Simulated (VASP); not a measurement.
A run of VASP 6.6.1 is set up as follows.

The input INCAR:

```
ALGO = Normal
EDIFF = 1E-6
ENCUT = 500
GGA = PS
GGA_COMPAT = False
ISIF = 2
ISMEAR = 0
LASPH = True
LCHARG = False
LMAXMIX = 6
LREAL = False
LWAVE = False
NBANDS = 15
NELM = 200
PREC = Accurate
SIGMA = 0.05
```

File KPOINTS:

```
k-points
0
Gamma
  8 8 8
```

POSCAR

```
AcSb
1.0
    4.0848397105      0.0000000000      0.0000000000
    0.0000000000      4.0848397105      0.0000000000
    0.0000000000      0.0000000000      4.0848397105
Ac Sb
1 1
Direct
    0.0000000000      0.0000000000      0.0000000000
    0.5000000000      0.5000000000      0.5000000000
```

Potentials or basis: VASP PAW PBE potentials, release 64 (Ac, Sb).

The run is started by

```console
$ cat potpaw_PBE.64/Ac/POTCAR potpaw_PBE.64/Sb/POTCAR > POTCAR
$ mpirun -np 1 vasp_std > vasp.out
```

(1) Predict the band gap on the k mesh.

(2) What does it give for the pressure?

Answers

(1) zero (bands 8 and 9 overlap by 0.53 eV).

(2) -2.0 GPa.

Caveat: the PAW data sets were made with another functional, which shifts forces and pressure a little; spin-orbit coupling is left out, which moves the levels of the heavy elements.

The PBEsol single point behind this (2 atoms in its input) needed 17 s on one MPI rank of Intel Xeon Platinum 8559C (Emerald Rapids). The host was shared with other jobs.
